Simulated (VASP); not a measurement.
Write the native input for VASP 6.6.1 that does the following.

- Task: single point
- Functional: PBE
- Potentials or basis: VASP PAW PBE potentials, release 64 (Sc_sv, Al)
- Cutoff: 520 eV
- k mesh: 6 × 6 × 4
- Occupations: gaussian, width 0.1 eV
- Spin: no spin polarisation
- Dipole correction: no
- Further INCAR settings: ALGO = Fast; EDIFF = 1e-07; NBANDS = 26

The structure of Sc3Al lies in POSCAR:

```
Sc3Al
1.0
    3.2862901500      0.0000000000      0.0000000000
    0.0000000000      3.2862901500      0.0000000000
    0.0000000000      0.0000000000      6.5725803000
Sc Al
3 1
Direct
    0.0000000000      0.0000000000      0.7500000000
    0.5000000000      0.5000000000      0.0000000000
    0.0000000000      0.0000000000      0.2500000000
    0.5000000000      0.5000000000      0.5000000000
```

These files were run (other wordings do the same):

INCAR

```
SYSTEM = Sc3Al
PREC     = Accurate       ! precision mode
ENCUT    = 520            ! plane-wave cutoff, eV
EDIFF    = 1E-7           ! SCF threshold, eV
ISMEAR   = 0              ! smearing method
SIGMA    = 0.1            ! smearing width, eV
LREAL    = .False.        ! projectors in reciprocal space
LASPH    = .True.         ! aspherical terms in the spheres
NELM     = 100            ! most SCF steps
ALGO     = Fast           ! electronic algorithm
ISIF     = 2              ! what is computed and relaxed
LWAVE    = .False.        ! write WAVECAR
LCHARG   = .False.        ! write CHGCAR
GGA      = PE             ! functional
NBANDS   = 26             ! bands
```

KPOINTS

```
regular mesh
0
Gamma
  6 6 4
  0 0 0
```

Potentials or basis: VASP PAW PBE potentials, release 64 (Sc_sv, Al).

The run is started by

```console
$ cat potpaw_PBE.64/Sc_sv/POTCAR potpaw_PBE.64/Al/POTCAR > POTCAR
$ mpirun -np 1 vasp_std > vasp.out
```

Results of the run:

```
Pressure               : 20.4 GPa
Largest force          : 1.009 eV/Å
Band gap on the k mesh : zero (bands 18 and 19 overlap by 0.67 eV)
```

Caveat: the cell stands under pressure; forces of over 1 eV/Å act on the atoms, so gaps and moduli don't describe the material at rest.

Wall time 2 min on 1 thread of AMD EPYC 7R13, with other jobs on the host, peak memory 0.16 GiB.
